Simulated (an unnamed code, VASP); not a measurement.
**One calculation of MgCdTe3, two programs**

```xyz
5
Lattice="4.8929 0.0000 0.0000 0.0000 4.8929 0.0000 0.0000 0.0000 4.8929" Properties=species:S:1:pos:R:3 pbc="T T T"
Mg    2.4464    2.4464    2.4464
Cd    0.0000    0.0000    0.0000
Te    2.4464    0.0000    0.0000
Te    0.0000    2.4464    0.0000
Te    0.0000    0.0000    2.4464
```

Change from the starting cell: species swapped into the EuH3Pd type (Pm-3m, No. 221).

Alike in both runs: task relaxation of cell and atoms; functional PBE; k mesh 4 × 4 × 4; occupations gaussian, width 0.1 eV; no spin polarisation.

|  | VASP | unnamed code |
| --- | --- | --- |
| version | VASP 6.6.1 | unnamed code |
| potentials or method | VASP PAW PBE potentials, release 64 (Mg, Cd, Te) | scalar-relativistic, plane waves, PAW |
| plane-wave cutoff (eV) | 600 | 420 |
| valence electrons in the cell | 32 | 78 |

|  | VASP | unnamed code | unnamed code less VASP |
| --- | --- | --- | --- |
| gap on the k mesh at the Fermi level, each at its own relaxed structure (eV) | none | none | - |
| relaxed volume (Å³/atom) | 35.66 | 35.16 | -0.498 |
| relaxed length of the cell vector where the two differ most in proportion (Å) | 5.628 | 5.602 | -0.0263 |

A gap of «none» marks a metal or a gap that the smearing closes. VASP's potentials hold 32 valence electrons a cell and the unnamed code's 78, so a difference there can come from the potentials and not from the codes.

Spin-orbit coupling is off throughout. Noted on VASP's run: the volume moved by over 15 %.

How long it took:

- unnamed code: 76 s of wall time on 1 thread of an Intel Xeon at 2.5 GHz (Skylake/Cascade Lake), started by `dft run input.yaml --threads 1 --pin off --max-ram 2560MiB --backend cpu --events-out ev --progress --plain --runs-dir out`.

Each time is that of a single run on a shared host, so it is rough. The unnamed code's time covers its whole relaxation, of 8 steps. The unnamed code was a development build.
